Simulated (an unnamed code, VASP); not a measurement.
## Two plane-wave programs on BaO

```
CELL_PARAMETERS angstrom
3.91799 0.00000 0.00000
1.95899 3.39308 0.00000
1.95899 1.13103 3.19902
ATOMIC_POSITIONS crystal
Ba 0.00000 0.00000 0.00000
O 0.50000 0.50000 0.50000
```

Alike in both runs: functional revPBE; dispersion D3(BJ); k mesh 8 × 8 × 8; no spin polarisation.

The unnamed code relaxed the structure, and its values are those at the end. VASP's run is a single point on that final structure, the one shown.

|  | VASP | unnamed code |
| --- | --- | --- |
| version | VASP 6.6.1 | unnamed code |
| potentials or method | VASP PAW PBE potentials, release 64 (Ba_sv, O_h), cutoff 1340 eV | plane waves, PAW |
| occupations | gaussian, width 0.01 eV | fixed |
| valence electrons in the cell | 16 | 16 |

```tsv
	VASP	unnamed code	unnamed code less VASP
pressure (GPa)	1.7	0.0	-1.65
```

VASP's potentials were made for PBE, not for revPBE.

Spin-orbit coupling is off throughout.
